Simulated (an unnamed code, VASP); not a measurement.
SiC: VASP beside the unnamed code

```
CELL_PARAMETERS angstrom
1.56908 -2.71982 0.00000
1.56908 2.71982 0.00000
0.00000 0.00000 15.41848
ATOMIC_POSITIONS crystal
Si 0.16666 0.83334 0.85772
Si 0.83334 0.16666 0.35772
Si 0.50011 0.49989 0.52451
Si 0.49989 0.50011 0.02451
Si 0.83344 0.16656 0.69123
Si 0.16656 0.83344 0.19123
C 0.50018 0.49982 0.64981
C 0.49982 0.50018 0.14981
C 0.16662 0.83338 0.98268
C 0.83338 0.16662 0.48268
C 0.83340 0.16660 0.81619
C 0.16660 0.83340 0.31619
```

Change from the starting cell: volume scaled by 1.06, ions relaxed.

Alike in both runs: functional PBE; k mesh 16 × 16 × 3; occupations fermi-dirac, width 0.02 eV; no spin polarisation.

The unnamed code relaxed the structure, and its values are those at the end. VASP's run is a single point on that final structure, the one shown.

```csv
,VASP,unnamed code
version,VASP 6.6.1,unnamed code
potentials or method,"VASP PAW PBE potentials, release 64 (Si, C)","plane-wave PAW, scalar-relativistic"
plane-wave cutoff (eV),600,420
valence electrons in the cell,48,48
```

```csv
,VASP,unnamed code,unnamed code less VASP
gap on the k mesh at the Fermi level (eV),2.02,2.02,0.000
pressure (GPa),-8.7,-8.5,+0.16
rms of the force components (eV/Å),0.005,0.005,-0.0002
```

With one functional, cell and mesh, what is left measures potentials, basis and numerics. The unnamed code's warnings: stress scf threshold loose.

Cost of the runs:

- unnamed code: 27 s of wall time on 4 threads of an Intel Xeon Platinum 8488C (Sapphire Rapids), started by `dft run input.yaml --threads 4 --pin off --max-ram 8192MiB --backend cpu --events-out ev --progress --plain --runs-dir out`.

Each time is that of a single run on a shared host, so it is rough. The unnamed code's time covers its whole relaxation, of 2 steps. The unnamed code was a development build. These times show the scale of the cost.
